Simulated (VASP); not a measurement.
Wanted: the native input for a VASP 6.6.1 run.

| Quantity | Value |
| --- | --- |
| Task | single point |
| Functional | PBE |
| Potentials or basis | VASP PAW PBE potentials, release 64 (Mg, F) |
| Cutoff | 520 eV |
| k mesh | 11 × 11 × 11 |
| Occupations | fermi-dirac, width 0.08 eV |
| Spin | no spin polarisation |
| Dipole correction | no |
| k mesh for the DOS | 17 × 17 × 17 |
| Occupations for the DOS | tetrahedron |
| Further INCAR settings | ALGO = Normal; EDIFF = 1e-06 |

MgF2 (fluorite type):

```
CELL_PARAMETERS angstrom
0.00000 2.32025 2.32025
2.32025 0.00000 2.32025
2.32025 2.32025 0.00000
ATOMIC_POSITIONS crystal
Mg 0.00000 0.00000 0.00000
F 0.25000 0.25000 0.25000
F 0.75000 0.75000 0.75000
```

One way to write it, as run:

POSCAR

```
MgF2
1.0
    0.0000000000      2.3202477490      2.3202477490
    2.3202477490      0.0000000000      2.3202477490
    2.3202477490      2.3202477490      0.0000000000
Mg F
1 2
Direct
    0.0000000000      0.0000000000      0.0000000000
    0.2500000000      0.2500000000      0.2500000000
    0.7500000000      0.7500000000      0.7500000000
```

INCAR.step1

```
SYSTEM = MgF2
PREC = Accurate
ENCUT = 520
EDIFF = 1E-6
ISMEAR = -1
SIGMA = 0.08
LREAL = .False.
LASPH = .True.
NELM = 120
ALGO = Normal
ISIF = 2
LWAVE = .False.
LCHARG = .True.
GGA = PE
NBANDS = 15
GGA_COMPAT = .False.
NEDOS = 2001
LORBIT = 11
```

KPOINTS.step1

```
Automatic mesh
0
Gamma
  11 11 11
  0 0 0
```

INCAR.step2

```
SYSTEM = MgF2
PREC = Accurate
ENCUT = 520
EDIFF = 1E-6
ISMEAR = -5
SIGMA = 0.08
LREAL = .False.
LASPH = .True.
NELM = 120
ALGO = Normal
ISIF = 2
LWAVE = .False.
LCHARG = .False.
GGA = PE
LORBIT = 11
NEDOS = 1001
ICHARG = 11
GGA_COMPAT = .False.
```

KPOINTS.step2

```
Automatic mesh
0
Gamma
  17 17 17
  0 0 0
```

Potentials or basis: VASP PAW PBE potentials, release 64 (Mg, F).

Command:

```bash
$ cat potpaw_PBE.64/Mg/POTCAR potpaw_PBE.64/F/POTCAR > POTCAR
$ cp INCAR.step1 INCAR
$ cp KPOINTS.step1 KPOINTS
$ mpirun -np 1 vasp_std > vasp.out
$ cp INCAR.step2 INCAR
$ cp KPOINTS.step2 KPOINTS
$ mpirun -np 1 vasp_std > vasp.out
```

Results of the run:

```json
{"Valence electrons inside the program's atomic spheres": "Mg 0.40; F 6.23"}
```

It took 43 s on 1 thread of Intel Xeon 8259CL, with other jobs on the host, peak memory 0.17 GiB.
